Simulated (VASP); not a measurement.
Set up this calculation in VASP 6.6.1, as the native input.

```
Task                   : single point
Functional             : PBE
Dispersion             : D3(BJ)
Potentials or basis    : VASP PAW PBE potentials, release 64 (Mg, O)
Cutoff                 : 520 eV
k mesh                 : 9 × 9 × 1
Occupations            : gaussian, width 0.05 eV
Spin                   : no spin polarisation
Dipole correction      : yes
Further INCAR settings : ALGO = Normal; EDIFF = 1e-06; NBANDS = 16; NELMDL = -8
```

The structure of MgO lies in POSCAR:

```
MgO
1.0
    3.2945171183      0.0000000000      0.0000000000
   -1.6472585592      2.8531355176      0.0000000000
    0.0000000000      0.0000000000     17.5000000000
Mg O
2 2
Direct
    0.3333333333      0.6666666667      0.2571428571
    1.2222222222     -0.2222222222      0.4725714286
    0.6666666667      0.3333333333      0.2571428571
    0.8888888889      0.1111111111      0.4725714286
```

This cell differs from its parent crystal: layers slid over each other.

These files were run (other wordings do the same):

INCAR

```
SYSTEM = MgO
ALGO     = Normal         ! electronic algorithm
DIPOL    = 0.5 0.5 0.365
EDIFF    = 1E-6           ! SCF threshold, eV
ENCUT    = 520            ! plane-wave cutoff, eV
GGA      = PE             ! functional
GGA_COMPAT= .FALSE.      
IDIPOL   = 3            
ISIF     = 2              ! what is computed and relaxed
ISMEAR   = 0              ! smearing method
IVDW     = 12             ! dispersion correction
LASPH    = .TRUE.         ! aspherical terms in the spheres
LCHARG   = .FALSE.        ! write CHGCAR
LDIPOL   = .TRUE.       
LREAL    = .FALSE.        ! projectors in reciprocal space
LWAVE    = .FALSE.        ! write WAVECAR
NBANDS   = 16             ! bands
NELM     = 120            ! most SCF steps
NELMDL   = -8           
PREC     = Accurate       ! precision mode
SIGMA    = 0.05           ! smearing width, eV
```

KPOINTS

```
k-points
0
G
  9 9 1
  0 0 0
```

Potentials or basis: VASP PAW PBE potentials, release 64 (Mg, O).

Command:

```console
$ cat potpaw_PBE.64/Mg/POTCAR potpaw_PBE.64/O/POTCAR > POTCAR
$ mpirun -np 1 vasp_std > vasp.out
```

Results of the run:

The largest force is 0.069 eV/Å and the band gap on the k mesh is 2.93 eV (least direct gap 3.31 eV). The dispersion energy per atom is -0.112 eV.

Caveat: the cell differs from its parent crystal (layers slid over each other).

It took 3.2 min on 1 thread of Intel(R) Xeon(R) Processor (Emerald Rapids), with other jobs on the host, peak memory 0.34 GiB.
